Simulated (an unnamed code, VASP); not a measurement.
**Ge2Mo in VASP and in the unnamed code**

```
Ge Mo
1.0
    -1.63799    1.63799    4.06422
     1.63799   -1.63799    4.06422
     1.63799    1.63799   -4.06422
Ge Mo
2 1
Direct
  0.66205 0.66205 0.00000
  0.33795 0.33795 0.00000
  0.00000 0.00000 0.00000
```

Alike in both runs: functional LDA; k mesh 18 × 18 × 18; occupations gaussian, width 0.1 eV; no spin polarisation.

The unnamed code relaxed the structure, and its values are those at the end. VASP's run is a single point on that final structure, the one shown.

|  | VASP | unnamed code |
| --- | --- | --- |
| version | VASP 6.6.1 | unnamed code |
| potentials or method | VASP PAW LDA potentials, release 64 (Ge_d, Mo_sv) | scalar-relativistic, plane waves, PAW |
| plane-wave cutoff (eV) | 500 | 420 |
| valence electrons in the cell | 42 | 42 |

|  | VASP | unnamed code | unnamed code less VASP |
| --- | --- | --- | --- |
| gap on the k mesh at the Fermi level (eV) | none | none | - |
| pressure (GPa) | 0.8 | 0.0 | -0.82 |
| rms of the force components (eV/Å) | 0.007 | 0.000 | -0.0073 |

LDA's correlation is that of Perdew and Zunger in VASP and of Perdew and Wang (1992) in the unnamed code. A gap of «none» marks a metal or a gap that the smearing closes.

Time and hardware:

- unnamed code: 75 s of wall time on 1 thread of an AMD EPYC 9R45 (Zen 5), started by `dft run input.yaml --threads 1 --pin off --max-ram 2560MiB --backend cpu --events-out ev --progress --plain --runs-dir out`.

Each run was timed once on a shared host, so it is rough. The unnamed code's time covers its whole relaxation, of 6 steps. The unnamed code was a development build.
